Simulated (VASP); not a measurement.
Input of a VASP 6.6.1 run:

The input INCAR:

```
SYSTEM = CaH2O2
  PREC = Accurate
  ENCUT = 600
  EDIFF = 1E-7
  ISMEAR = 0
  SIGMA = 0.02
  LREAL = .False.
  LASPH = .True.
  NELM = 100
  ALGO = Normal
  ISIF = 3
  LWAVE = .False.
  LCHARG = .False.
  GGA = PE
  IVDW = 12
  IBRION = 2
  NSW = 100
  EDIFFG = -0.005
```

KPOINTS

```
regular mesh
0
Gamma
  9 9 6
  0 0 0
```

Contents of POSCAR:

```
CaH2O2
1.0
    3.5846271127      0.0000000000      0.0000000000
   -1.7923135563      3.1043781427      0.0000000000
    0.0000000000      0.0000000000      4.7982485058
Ca H O
1 2 2
Direct
    0.0000000000      0.0000000000      0.0000000000
    0.3333333333      0.6666666667      0.5589044957
    0.6666666667      0.3333333333      0.4410955043
    0.3333333333      0.6666666667      0.7611718019
    0.6666666667      0.3333333333      0.2388281981
```

Potentials or basis: VASP PAW PBE potentials, release 64 (Ca_sv, H, O).

Launch:

```sh
$ cat potpaw_PBE.64/Ca_sv/POTCAR potpaw_PBE.64/H/POTCAR potpaw_PBE.64/O/POTCAR > POTCAR
$ mpirun -np 1 vasp_std > vasp.out
```

Task: Predict the band gap on the k mesh.

Result: 4.32 eV.

Task: What does it give for the dispersion energy per atom?

Result: -0.122 eV.

Task: Estimate the relaxed cell.

Result: a = 3.589 Å, b = 3.589 Å, c = 4.747 Å, α = 90.00°, β = 90.00°, γ = 120.00°.

Step by step:
| step | energy change (eV) | largest force (eV/Å) | pressure (GPa) | volume (Å³) |
| --- | --- | --- | --- | --- |
| 1 | 0.0000 | 0.1336 | 0.27 | 53.40 |
| 2 | 0.0039 | 0.4793 | -0.83 | 53.53 |
| 3 | -0.0003 | 0.0365 | 0.05 | 53.42 |
| 4 | -0.0004 | 0.0253 | -0.04 | 53.45 |
| 5 | -0.0006 | 0.0162 | -0.31 | 53.55 |
| 6 | -0.0008 | 0.0174 | -0.29 | 53.51 |
| 7 | -0.0011 | 0.0211 | -0.22 | 53.38 |
| 8 | -0.0015 | 0.0297 | -0.10 | 53.14 |
| 9 | -0.0013 | 0.0604 | 0.18 | 52.64 |
| 10 | -0.0016 | 0.0412 | 0.00 | 52.97 |
| 11 | -0.0005 | 0.2382 | -0.37 | 52.85 |
| 12 | -0.0016 | 0.0025 | -0.06 | 52.95 |

Caveat: an odd mesh through Γ misses points on the zone boundary, where band edges can lie. A hybrid or GW would open this gap; PBE tends to underestimate it.

Cost: the PBE+D3(BJ) cell relaxation behind this (5 atoms in its input) took 5.7 min (wall time) on one MPI rank of Intel Xeon 6975P-C (Granite Rapids). The host was shared, so the time is rough.
